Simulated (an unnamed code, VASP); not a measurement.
Ca2S3: VASP beside the unnamed code

```
Ca S
1.0
     2.15196    1.24244    7.62639
    -2.15196    1.24244    7.62639
     0.00000   -2.48487    7.62639
Ca S
2 3
Direct
  0.40239 0.40239 0.40239
  0.59761 0.59761 0.59761
  0.00000 0.00000 0.00000
  0.21274 0.21274 0.21274
  0.78726 0.78726 0.78726
```

Alike in both runs: functional PBE; k mesh 6 × 6 × 6; occupations gaussian, width 0.1 eV; no spin polarisation.

The unnamed code relaxed the structure, and its values are those at the end. VASP's run is a single point on that final structure, the one shown.

```csv
,VASP,unnamed code
version,VASP 6.6.1,unnamed code
potentials or method,"VASP PAW PBE potentials, release 64 (Ca_sv, S)","scalar-relativistic, plane waves, PAW"
plane-wave cutoff (eV),520,420
valence electrons in the cell,38,38
```

```tsv
	VASP	unnamed code	unnamed code less VASP
gap on the k mesh at the Fermi level (eV)	none	none	-
pressure (GPa)	-0.1	-0.2	-0.11
rms of the force components (eV/Å)	0.003	0.004	+0.0011
```

A gap of «none» marks a metal or a gap that the smearing closes. With one functional, cell and mesh, what is left measures potentials, basis and numerics.

How long it took:

|  | VASP | unnamed code |
| --- | --- | --- |
| wall time | not given | 22 s |
| run on | 1 core | 1 thread |
| processor | virtual AMD Turin | Intel Xeon 6975P-C (Granite Rapids) |
| launch command | `mpirun -np 1 vasp_std > vasp.out` | `dft run input.yaml --threads 1 --pin off --max-ram 2560MiB --backend cpu --events-out ev --progress --plain --runs-dir out` |

Each run was timed once on a shared host, so it is rough. The unnamed code's time covers its whole relaxation, of 8 steps. The unnamed code was a development build.
